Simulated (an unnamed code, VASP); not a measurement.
**BaZrO3: VASP beside the unnamed code**

```
Ba Zr O
1.0
     4.12125    0.00000    0.00000
     0.00000    4.12125    0.00000
     0.00000    0.00000    4.12125
Ba Zr O
1 1 3
Direct
  0.00000 0.00000 0.00000
  0.50000 0.50000 0.50000
  0.50000 0.50000 0.00000
  0.50000 0.00000 0.50000
  0.00000 0.50000 0.50000
```

Change from the starting cell: hydrostatic strain -2.0%.

Alike in both runs: task single point; functional r2SCAN; k mesh 6 × 6 × 6; non-collinear spin, spin-orbit coupling.

|  | VASP | unnamed code |
| --- | --- | --- |
| version | VASP 6.6.1 | unnamed code |
| potentials or method | VASP PAW PBE potentials, release 64 (Ba_sv, Zr_sv, O) | plane waves, PAW |
| plane-wave cutoff (eV) | 520 | 500 |
| occupations | gaussian, width 0.01 eV | fixed |
| valence electrons in the cell | 40 | 40 |

```csv
,VASP,unnamed code,unnamed code less VASP
pressure (GPa),12.6,11.2,-1.34
```

VASP's potentials were made for PBE, not for r2SCAN.

Cost of the runs:

- unnamed code: 4.9 s of wall time on 1 NVIDIA H100 GPU, with 2 threads of an AMD EPYC 7R13 (Zen 3).

Each time is that of a single run on a shared host, so it is rough. A time includes anything else that the run computed. The unnamed code was a development build.
